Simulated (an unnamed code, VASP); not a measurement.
**Two plane-wave programs on Co**

```
Co
1.0
     2.51225    0.00000    0.00000
    -1.25612    2.17567    0.00000
     0.00000    0.00000    4.05615
Co
2
Cartesian
  0.0000 1.4504 1.0140
  1.2561 0.7252 3.0421
```

Alike in both runs: task single point; functional revPBE; k mesh 7 × 7 × 4; occupations fermi-dirac, width 0.1 eV; collinear spin.

|  | VASP | unnamed code |
| --- | --- | --- |
| version | VASP 6.6.1 | unnamed code |
| potentials or method | VASP PAW PBE potentials, release 64 (Co) | plane waves (420 eV) with PAW, scalar-relativistic |
| plane-wave cutoff (eV) | 600 | 420 |
| valence electrons in the cell | 18 | 34 |

|  | VASP | unnamed code | unnamed code less VASP |
| --- | --- | --- | --- |
| net moment per atom (μB) | 1.64 | 1.65 | +0.015 |
| size of the moment on the site where the two differ most (μB) | 1.66 | 1.73 | +0.069 |

VASP's potentials were made for PBE, not for revPBE. Site moments also hang on the region over which each program counts them. With one functional, cell and mesh, what is left measures potentials, basis and numerics. VASP's potentials hold 18 valence electrons a cell and the unnamed code's 34, so a difference there can come from the potentials and not from the codes.

The k mesh is coarse, so the values compare programs but aren't converged.
